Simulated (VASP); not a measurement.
# Y3Tl4 (P1) in VASP: further runs

The runs below take Y3Tl4 through single point, with PBE.

All numbers are computed with VASP 6.6.1; they aren't measurements. Logs are shortened: lines on timing, memory, paths and dates and some standing lists are left out, and cuts for length are marked.

## Step 1: The cell of the first run

The typed cell holds 7 atoms: a = 8.623 Å, b = 7.674 Å, c = 3.859 Å, α = 90.14°, β = 89.65°, γ = 63.36°.

## Step 2: Single point, PBE

File INCAR:

```
SYSTEM = Y3Tl4
PREC = Accurate
ENCUT = 400
EDIFF = 1E-6
ISMEAR = -1
SIGMA = 0.05
LREAL = .False.
LASPH = .True.
NELM = 120
ALGO = Normal
ISIF = 2
LWAVE = .False.
LCHARG = .True.
GGA = PE
LELF = .True.
LVHAR = .True.
NBANDS = 52
GGA_COMPAT = .False.
```

File KPOINTS:

```
Automatic mesh
0
Gamma
  2 2 4
  0 0 0
```

File POSCAR:

```
Y3Tl4
1.0
    7.7143950000      3.8516810000      0.0259790000
    0.0146640000      7.6740340000     -0.0097200000
    0.0154200000     -0.0048600000      3.8589570000
Y Tl
3 4
Direct
    0.2728333856      0.6100651990      0.4794746081
    0.7234064627      0.3700659468      0.4933303648
    0.7094137213      0.8809673885      0.5508320367
    0.9801762018      0.9815148470      0.0066586196
    0.0089823793      0.5164071996      0.0390261215
    0.4964069076      0.2414317309      0.0173592402
    0.4957448003      0.7428580893      0.9384902777
```

Potentials or basis: VASP PAW PBE potentials, release 64 (Y_sv, Tl_d).

Command:

```sh
cat potpaw_PBE.64/Y_sv/POTCAR potpaw_PBE.64/Tl_d/POTCAR > POTCAR
mpirun -np 1 vasp_std > vasp.out
```

OUTCAR:

```text
SYSTEM = Y3Tl4
   PREC = Accurate
   ENCUT = 400
   EDIFF = 1E-6
   ISMEAR = -1
   LREAL = .False.
   LASPH = .True.
   NELM = 120
   ISIF = 2
   GGA = PE

 ion  position               nearest neighbor table
   1  0.273  0.610  0.479-   7 3.11   6 3.15   5 3.18   7 3.29   6 3.35   4 3.38   5 3.43   2 3.47
                             4 3.48   3 4.35
   2  0.723  0.370  0.493-   7 3.14   6 3.15   6 3.25   4 3.36   7 3.42   4 3.45   1 3.47   5 3.58
                             5 3.78   3 3.82   3 3.87
   3  0.709  0.881  0.551-   7 2.91   6 3.11   6 3.28   4 3.29   5 3.41   5 3.44   7 3.45   4 3.47
                             2 3.82   2 3.87   1 4.35
   4  0.980  0.982  0.007-   3 3.29   2 3.36   1 3.38   2 3.45   3 3.47   5 3.47   1 3.48   6 3.73
                             7 3.98
   5  0.009  0.516  0.039-   1 3.18   3 3.41   1 3.43   3 3.44   4 3.47   2 3.58   6 3.76   2 3.78
                             7 3.99
   6  0.496  0.241  0.017-   3 3.11   1 3.15   2 3.15   2 3.25   3 3.28   1 3.35   4 3.73   5 3.76
                             7 3.84   7 3.86
   7  0.496  0.743  0.938-   3 2.91   1 3.11   2 3.14   1 3.29   2 3.42   3 3.45   6 3.84   6 3.86
                             4 3.98   5 3.99

  LATTYP: Found a triclinic cell.
 ALAT       =     3.8589908686
 B/A-ratio  =     2.8239385660
 C/A-ratio  =     2.4342041903
 COS(alpha) =     0.0008573079
 COS(beta)  =     0.4032237529
 COS(gamma) =     0.7100041275

  Lattice vectors:

 A1 = (  -0.0154200000,   0.0048600000,  -3.8589570000)
 A2 = (  -0.0161760000,   7.6837540000,  -7.7276340000)
 A3 = (   7.6843110000,  -3.8174930000,  -3.8232580000)

Analysis of symmetry for initial positions (statically):
=====================================================================
 Subroutine PRICEL returns:
 Original cell was already a primitive cell.

 Routine SETGRP: Setting up the symmetry group for a
 triclinic supercell.

 Subroutine GETGRP returns: Found  1 space group operations
 (whereof  1 operations were pure point group operations)
 out of a pool of  2 trial point group operations.

The static configuration has the point symmetry C_1 .

Analysis of symmetry for dynamics (positions and initial velocities):
=====================================================================
 Subroutine PRICEL returns:
 Original cell was already a primitive cell.

 Routine SETGRP: Setting up the symmetry group for a
 triclinic supercell.

 Subroutine GETGRP returns: Found  1 space group operations
[... 101 lines left out ...]
   LREAL  =      F    real-space projection
   EDIFFG = 0.1E-04   stopping-criterion for IOM
   NSW    =      0    number of steps for IOM
   IBRION =     -1    ionic relax: 0-MD 1-quasi-New 2-CG
   NFREE  =      0    steps in history (QN), initial steepest desc. (CG)
   ISIF   =      2    stress and relaxation
   ISYM   =      2    0-nonsym 1-usesym 2-fastsym
   POTIM  = 0.5000    time-step for ionic-motion
   TEBEG  =    0.0;   TEEND  =   0.0 temperature during run
   PSTRESS=    0.0 pullay stress
   NELECT =      85.0000    total number of electrons
   NUPDOWN=      -1.0000    fix difference up-down
   EMIN   =  10.00;   EMAX   =-10.00  energy-range for DOS
   EFERMI =   0.00;   METHOD = LEGACY
   ISMEAR =    -1;   SIGMA  =   0.05  broadening in eV -4-tet -1-fermi 0-gaus
   EFERMI_NEDOS =   21; number of points for ismear=-14 and -15
   IALGO  =     38    algorithm
   IMIX   =      4    mixing-type and parameters
     AMIX     =   0.40;   BMIX     =  1.00
     AMIX_MAG =   1.60;   BMIX_MAG =  1.00
  volume/ion in A,a.u.               =      32.60       220.02
  Fermi-wavevector in a.u.,A,eV,Ry     =   1.177850  2.225814 18.875782  1.387331
  Thomas-Fermi vector in A             =   2.314189
   LORBIT       =      0    0 simple, 1 ext, 2 COOP (PROOUT), +10 PAW based schemes
   GGA     = PE    functional components
   LHFCALC =     F    Hartree Fock is set to
   AEXX    =    0.0000 exact exchange contribution
   IVDW    =     0    specifies the selected vdW correction
   LEPSILON=     F    determine dielectric tensor
   LRPA    =     F    only Hartree local field effects (RPA)
 non-spin polarized calculation
  energy-cutoff  :      400.00
  volume of cell :      228.23
 maximum number of plane-waves:      4194
   NGX = 29   NGY = 25   NGZ = 13

 number of electron      85.0000000 magnetization

 Free energy of the ion-electron system (eV)
  ---------------------------------------------------
  ext. energy  EPLUGINS =         0.00000000
  ---------------------------------------------------
  free energy    TOTEN  =       -29.16743780 eV

  energy without entropy =      -29.12033735  energy(sigma->0) =      -29.14388758

 E-fermi :   4.3024     XC(G=0):  -9.3423

 val. band max:        4.2975736632   @ k =   0.5000   0.0000   0.5000
 cond. band min:       4.3045977425   @ k =   0.0000   0.0000   0.0000
 fundamental gap:      0.0070240794
 Fermi energy:         4.3023846873

 k-point     1 :       0.0000    0.0000    0.0000
  band No.  band energies     occupation
      1     -39.0908      2.00000
      2     -38.8444      2.00000
      3     -38.8125      2.00000
      4     -19.1420      2.00000
      5     -19.0776      2.00000
      6     -18.9907      2.00000
[... 649 lines left out ...]
     51       6.6760      0.00000
     52       6.9312      0.00000

------------------------ aborting loop because EDIFF is reached ----------------------------------------

  FORCE on cell =-STRESS in cart. coord.  units (eV):
  Direction    XX          YY          ZZ          XY          YZ          ZX
  --------------------------------------------------------------------------------------
  -------------------------------------------------------------------------------------
  Total       -2.0267256     -0.5784195     -0.7588447      1.1170582      0.4031121     -1.0555702
  in kB      -14.2276180     -4.0605064     -5.3270912      7.8417506      2.8298479     -7.4101052
  external PRESSURE =      -7.8717385 kB  Pullay stress =       0.0000000 kB

 VOLUME and BASIS-vectors are now :
 -----------------------------------------------------------------------------
  energy-cutoff  :      400.00
  volume of cell :      228.23
      direct lattice vectors                 reciprocal lattice vectors
     7.714395000  3.851681000  0.025979000     0.129753662 -0.000248598 -0.000518796
     0.014664000  7.674034000 -0.009720000    -0.065125429  0.130434544  0.000424505
     0.015420000 -0.004860000  3.858957000    -0.001037557  0.000330214  0.259141940

 POSITION                                       TOTAL-FORCE (eV/Angst)
 -----------------------------------------------------------------------------------
      2.12108      5.73020      1.85143        -0.707910      0.046823      0.260701
      5.59368      5.62383      1.91894         0.965259      0.273432     -0.004667
      5.49411      9.49033      2.13550         0.443347      0.143717     -0.993713
      7.57596     11.30747      0.04162         0.249674      0.053170     -0.040139
      0.07747      3.99733      0.14581        -0.219663     -0.221603     -0.178970
      3.83329      3.76467      0.07754        -0.336748     -0.355446      0.004671
      3.84974      7.60561      3.62725        -0.393958      0.059906      0.952117
 -----------------------------------------------------------------------------------
    total drift:                               -0.000977      0.000335      0.000366

  FREE ENERGIE OF THE ION-ELECTRON SYSTEM (eV)
  ---------------------------------------------------
  free  energy   TOTEN  =       -29.1674378028 eV

  energy  without entropy=      -29.1203373543  energy(sigma->0) =      -29.14388758
```

It took 2.7 min on 1 thread of Intel Xeon Platinum 8259CL at 2.50GHz (Skylake/Cascade Lake), shared host; peak memory 0.3 GiB.

Results:

- Free energy: -29.1674 eV
- Pressure: -0.8 GPa
- Largest force: 1.098 eV/Å
- Band gap on the k mesh: zero (an odd number of electrons rules out a gap without spin polarisation)

Forces on the atoms (eV/Å):
```
Y   -0.708  0.047  0.261
Y    0.965  0.273 -0.005
Y    0.443  0.144 -0.994
Tl   0.250  0.053 -0.040
Tl  -0.220 -0.222 -0.179
Tl  -0.337 -0.355  0.005
Tl  -0.394  0.060  0.952
```

Stress tensor (GPa, compression positive):
```
-1.42  0.78 -0.74
 0.78 -0.41  0.28
-0.74  0.28 -0.53
```

Levels at points of the mesh, in eV from the Fermi level:
```
           k point  band 39  band 40  band 41  band 42  band 43  band 44  band 45  band 46  band 47  band 48
(0.00, 0.00, 0.00)    -1.70    -0.17     0.00     0.23     0.51     0.70     1.07     1.28     1.48     1.65
(0.50, 0.00, 0.00)    -0.91    -0.84    -0.61     0.03     0.23     0.86     0.99     1.14     1.35     1.53
(0.00, 0.50, 0.00)    -1.24    -0.72    -0.20     0.13     0.27     0.78     1.02     1.17     1.32     1.64
(0.50, 0.50, 0.00)    -1.15    -0.78    -0.23     0.05     0.25     0.71     0.95     1.20     1.37     1.70
(0.00, 0.00, 0.50)    -1.53    -1.12    -1.02    -0.98    -0.66     0.10     0.43     0.95     1.11     1.52
(0.50, 0.00, 0.50)    -1.73    -1.64    -1.49    -0.88    -0.76     0.00     0.47     0.56     0.92     1.30
(0.00, 0.50, 0.50)    -1.66    -1.34    -1.19    -0.77    -0.21     0.44     0.79     1.04     1.19     1.39
(0.50, 0.50, 0.50)    -1.58    -1.27    -1.22    -0.76    -0.19     0.35     0.73     1.00     1.29     1.46
```

Caveat: the k points lie up to 0.46 Å⁻¹ apart, too coarse for converged energies and pressures of a metal; spin-orbit coupling is left out, which moves the levels of the heavy elements; forces of over 1 eV/Å act on the atoms, so gaps and moduli don't describe the material at rest.

## Step 3: Single point, PBE

This run uses another cell than the first one, of 32.74 Å³/atom.

File INCAR:

```
PREC = Accurate
ENCUT = 400
EDIFF = 1E-6
ISMEAR = -1
SIGMA = 0.05
LREAL = F
LASPH = T
NELM = 120
ALGO = Normal
ISIF = 2
LWAVE = F
LCHARG = T
GGA = PE
LELF = T
LVHAR = T
NBANDS = 52
GGA_COMPAT = F
```

File KPOINTS:

```
regular mesh
0
Gamma
  2 2 4
```

File POSCAR:

```
Y3Tl4
1.0
    7.7250840000      3.8570180000      0.0260150000
    0.0146850000      7.6846670000     -0.0097330000
    0.0154410000     -0.0048670000      3.8643040000
Y Tl
3 4
Direct
    0.2639342805      0.6213035669      0.4771498043
    0.7234325826      0.3625869475      0.5043029638
    0.7050898782      0.8894406886      0.5481527885
    0.9729778976      0.9788701873      0.0097987435
    0.0216128841      0.5141646506      0.0356289529
    0.4983378382      0.2362559957      0.0165740637
    0.4988115025      0.7438558915      0.9350248759
```

Potentials or basis: VASP PAW PBE potentials, release 64 (Y_sv, Tl_d).

Command:

```sh
cat potpaw_PBE.64/Y_sv/POTCAR potpaw_PBE.64/Tl_d/POTCAR > POTCAR
mpirun -np 1 vasp_std > vasp.out
```

OUTCAR:

```text
PREC = Accurate
   ENCUT = 400
   EDIFF = 1E-6
   ISMEAR = -1
   LREAL = F
   LASPH = T
   NELM = 120
   ISIF = 2
   GGA = PE

 ion  position               nearest neighbor table
   1  0.264  0.621  0.477-   5 3.09   7 3.14   6 3.25   4 3.32   7 3.33   5 3.35   4 3.44   6 3.45
                             2 3.55   3 4.32
   2  0.723  0.363  0.504-   7 3.16   6 3.16   6 3.21   4 3.35   4 3.40   7 3.49   1 3.55   3 3.71
                             5 3.73   5 3.87   3 3.98
   3  0.705  0.889  0.548-   7 2.90   6 3.04   6 3.21   4 3.24   4 3.39   7 3.44   5 3.52   5 3.54
[... 867 lines left out ...]
  Total       -2.0370196     -0.2032469     -0.6550713      1.4381803      0.3838984     -0.8688510
  in kB      -14.2406055     -1.4208792     -4.5795393     10.0541784      2.6837965     -6.0740526
  external PRESSURE =      -6.7470080 kB  Pullay stress =       0.0000000 kB

 VOLUME and BASIS-vectors are now :
 -----------------------------------------------------------------------------
  energy-cutoff  :      400.00
  volume of cell :      229.18
      direct lattice vectors                 reciprocal lattice vectors
     7.725084000  3.857018000  0.026015000     0.129574131 -0.000248266 -0.000518065
     0.014685000  7.684667000 -0.009733000    -0.065035322  0.130254072  0.000423920
     0.015441000 -0.004867000  3.864304000    -0.001036114  0.000329742  0.258783368

 POSITION                                       TOTAL-FORCE (eV/Angst)
 -----------------------------------------------------------------------------------
      2.05541      5.79019      1.84467        -0.260108      0.074183      0.312670
      5.60169      5.57420      1.96407         0.847506      0.523618     -0.050662
      5.46840      9.55193      2.12792         0.577695     -0.182070     -1.053499
      7.53086     11.27504      0.05365         0.333979      0.175395     -0.048901
      0.17506      4.03437      0.13324        -0.494689     -0.407246     -0.237687
      3.85343      3.73757      0.07471        -0.623090     -0.045733      0.104586
      3.87872      7.63566      3.61896        -0.381294     -0.138149      0.973493
 -----------------------------------------------------------------------------------
    total drift:                               -0.000527     -0.000015      0.000085

  FREE ENERGIE OF THE ION-ELECTRON SYSTEM (eV)
  ---------------------------------------------------
  free  energy   TOTEN  =       -29.0778953291 eV

  energy  without entropy=      -29.0339590971  energy(sigma->0) =      -29.05592721
```

It took 2.3 min on 1 thread of Intel Xeon Platinum 8259CL at 2.50GHz (Skylake/Cascade Lake), shared host; peak memory 0.31 GiB.

Results:

```
Free energy            : -29.0779 eV
Pressure               : -0.7 GPa
Largest force          : 1.215 eV/Å
Band gap on the k mesh : zero (an odd number of electrons rules out a gap without spin polarisation)
```

Forces in eV/Å, atoms in the order of the input:
```
Y   -0.260  0.074  0.313
Y    0.848  0.524 -0.051
Y    0.578 -0.182 -1.053
Tl   0.334  0.175 -0.049
Tl  -0.495 -0.407 -0.238
Tl  -0.623 -0.046  0.105
Tl  -0.381 -0.138  0.973
```

Stress tensor (GPa, compression positive):
```
-1.42  1.01 -0.61
 1.01 -0.14  0.27
-0.61  0.27 -0.46
```

Caveat: the k points lie up to 0.46 Å⁻¹ apart, too coarse for converged energies and pressures of a metal; spin-orbit coupling is left out, which moves the levels of the heavy elements; forces of over 1 eV/Å act on the atoms, so gaps and moduli don't describe the material at rest.

## Step 4: Single point, PBE

This run uses another cell than the first one, of 32.71 Å³/atom.

INCAR is that of step 3.

File KPOINTS:

```
Automatic mesh
0
Gamma
  2 2 4
```

File POSCAR:

```
Y3Tl4
1.0
    7.7226640000      3.8558090000      0.0260070000
    0.0146800000      7.6822600000     -0.0097300000
    0.0154360000     -0.0048650000      3.8630930000
Y Tl
3 4
Direct
    0.2686446440      0.6153998528      0.4783369697
    0.7239315893      0.3667610676      0.5006817843
    0.7059852915      0.8859550356      0.5515667842
    0.9766815354      0.9796604973      0.0082437932
    0.0153395669      0.5154214054      0.0371399586
    0.4974087312      0.2385509853      0.0170102020
    0.4974504835      0.7432356505      0.9366001513
```

Command:

```sh
cat potpaw_PBE.64/Y_sv/POTCAR potpaw_PBE.64/Tl_d/POTCAR > POTCAR
mpirun -np 1 vasp_std > vasp.out
```

It took 2.4 min on 1 thread of Intel Xeon Platinum 8259CL at 2.50GHz (Skylake/Cascade Lake), shared host; peak memory 0.3 GiB.

Results (log left out):

```
Free energy            : -29.1267 eV
Pressure               : -0.8 GPa
Largest force          : 1.210 eV/Å
Band gap on the k mesh : zero (an odd number of electrons rules out a gap without spin polarisation)
```

Forces in eV/Å, atoms in the order of the input:
```
Y   -0.480  0.052  0.283
Y    0.891  0.372 -0.040
Y    0.564  0.003 -1.071
Tl   0.281  0.112 -0.038
Tl  -0.363 -0.305 -0.201
Tl  -0.479 -0.163  0.076
Tl  -0.413 -0.071  0.992
```

Stress tensor (GPa, compression positive):
```
-1.49  0.89 -0.71
 0.89 -0.30  0.26
-0.71  0.26 -0.57
```

Levels at points of the mesh, in eV from the Fermi level:
| k point | band 41 | band 42 | band 43 | band 44 | band 45 | band 46 |
| --- | --- | --- | --- | --- | --- | --- |
| (0.00, 0.00, 0.00) | -0.01 | 0.25 | 0.51 | 0.72 | 1.09 | 1.27 |
| (0.50, 0.00, 0.00) | -0.59 | 0.02 | 0.25 | 0.85 | 1.01 | 1.14 |
| (0.00, 0.50, 0.00) | -0.18 | 0.14 | 0.30 | 0.82 | 1.04 | 1.14 |
| (0.50, 0.50, 0.00) | -0.23 | 0.02 | 0.27 | 0.71 | 0.95 | 1.21 |
| (0.00, 0.00, 0.50) | -1.03 | -0.96 | -0.67 | 0.11 | 0.47 | 0.91 |
| (0.50, 0.00, 0.50) | -1.46 | -0.87 | -0.75 | 0.01 | 0.45 | 0.57 |
| (0.00, 0.50, 0.50) | -1.15 | -0.78 | -0.19 | 0.45 | 0.82 | 1.03 |
| (0.50, 0.50, 0.50) | -1.18 | -0.79 | -0.18 | 0.33 | 0.73 | 0.99 |

Caveat: the k points lie up to 0.46 Å⁻¹ apart, too coarse for converged energies and pressures of a metal; spin-orbit coupling is left out, which moves the levels of the heavy elements; forces of over 1 eV/Å act on the atoms, so gaps and moduli don't describe the material at rest.

## Step 5: Overview

| cell | gap on the mesh (eV) | pressure (GPa) | largest force (eV/Å) |
| --- | --- | --- | --- |
| a = 8.623, b = 7.674, c = 3.859 Å, angles 90.1, 89.7, 63.4°, 7 atoms, atomic positions A | none | -0.8 | 1.10 |
| a = 8.634, b = 7.685, c = 3.864 Å, angles 90.1, 89.7, 63.4°, 7 atoms, atomic positions B | none | -0.7 | 1.22 |
| a = 8.632, b = 7.682, c = 3.863 Å, angles 90.1, 89.7, 63.4°, 7 atoms, atomic positions C | none | -0.8 | 1.21 |

Alike in all rows: task single point; level PBE; potentials or basis VASP PAW PBE potentials, release 64 (Y_sv, Tl_d); no spin polarisation; k mesh 2 × 2 × 4; cutoff (eV) 400; smearing fermi-dirac 0.05 eV.

Caveats: all runs use coarse meshes; spin-orbit coupling is left out, which moves the levels of the heavy elements; forces of over 1 eV/Å act on the atoms, so gaps and moduli don't describe the material at rest.

Total energies depend on the potentials used, so only differences within one code and one set of settings carry meaning.

The gap in the log of VASP goes by the Fermi energy; the results here count the filled bands.